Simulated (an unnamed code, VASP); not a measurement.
## One calculation of TaN, two programs

File INCAR:

```
  PREC = Accurate
  ENCUT = 520
  EDIFF = 1E-6
  ISMEAR = 0
  SIGMA = 0.15
  LREAL = F
  LASPH = T
  NELM = 100
  ALGO = Normal
  ISIF = 2
  LWAVE = F
  LCHARG = F
  GGA = PE
  NBANDS = 24
```

KPOINTS

```
Automatic mesh
0
Gamma
  18 18 8
```

The input POSCAR:

```
TaN
1.0
    3.3665256967      0.0000000000      0.0000000000
   -1.6832628484      2.9154967758      0.0000000000
    0.0000000000      0.0000000000      5.7776314006
Ta N
2 2
Direct
    0.3333333333      0.6666666667      0.0304880884
    0.6666666667      0.3333333333      0.5304880884
    0.3333333333      0.6666666667      0.3545119116
    0.6666666667      0.3333333333      0.8545119116
```

Input for the unnamed code:

```yaml
crystal:
  lattice:
    - [3.3665256967, 0.0, 0.0]
    - [-1.6832628484, 2.9154967758, 0.0]
    - [0.0, 0.0, 5.7776314006]
  atoms:
    - { symbol: Ta, position: [0.3333333333, 0.6666666667, 0.0304880884] }
    - { symbol: Ta, position: [0.6666666667, 0.3333333333, 0.5304880884] }
    - { symbol: "N", position: [0.3333333333, 0.6666666667, 0.3545119116] }
    - { symbol: "N", position: [0.6666666667, 0.3333333333, 0.8545119116] }
basis:
  ecutwfc: 520.0
kpoints:
  mp_grid: { grid: [18, 18, 8] }
hamiltonian:
  xc: pbe
  pseudopotentials: { kind: paw, paw: { folder: soft_1 } }
scf:
  occupations: { method: gaussian, width: 0.15 }
output:
  forces: true
  stress: true
  eigenvalues: true
```

Alike in both runs: task single point; functional PBE; k mesh 18 × 18 × 8; occupations gaussian, width 0.15 eV; no spin polarisation.

|  | VASP | unnamed code |
| --- | --- | --- |
| version | VASP 6.6.1 | unnamed code |
| potentials or method | VASP PAW PBE potentials, release 64 (Ta_pv, N) | scalar-relativistic, plane waves, PAW |
| plane-wave cutoff (eV) | 520 | 520 |
| valence electrons in the cell | 32 | 36 |

VASP gave:

```
gap on the k mesh at the Fermi level (eV)                     : none
pressure (GPa)                                                : -6.5
traceless stress, the component that is largest in VASP (GPa) : 26.16
rms of the force components (eV/Å)                            : 1.446
```

Q: Which values does the unnamed code return?

A: gap on the k mesh at the Fermi level (eV): none; pressure (GPa): -7.2; traceless stress, the component that is largest in VASP (GPa): 25.40; rms of the force components (eV/Å): 1.389.

Atom by atom the forces differ by 0.057 eV/Å (rms over components). A gap of «none» marks a metal or a gap that the smearing closes. With one functional, cell and mesh, what is left measures potentials, basis and numerics. VASP's potentials hold 32 valence electrons a cell and the unnamed code's 36, so a difference there can come from the potentials and not from the codes.

Neither program's run includes spin-orbit coupling.

Run times:

|  | unnamed code | VASP |
| --- | --- | --- |
| wall time | 25 s | not given |
| run on | 2 threads | 1 core |
| processor | Arm Neoverse N1 | Intel Xeon 6975P-C (Granite Rapids) |
| launch command | `dft run input.yaml --threads 2 --pin off --max-ram 4096MiB --backend cpu --events-out ev --progress --plain --runs-dir out` | `mpirun -np 1 vasp_std > vasp.out` |

Each run was timed once on a shared host, so it is rough. A run may also have computed things that aren't shown. The unnamed code was a development build.
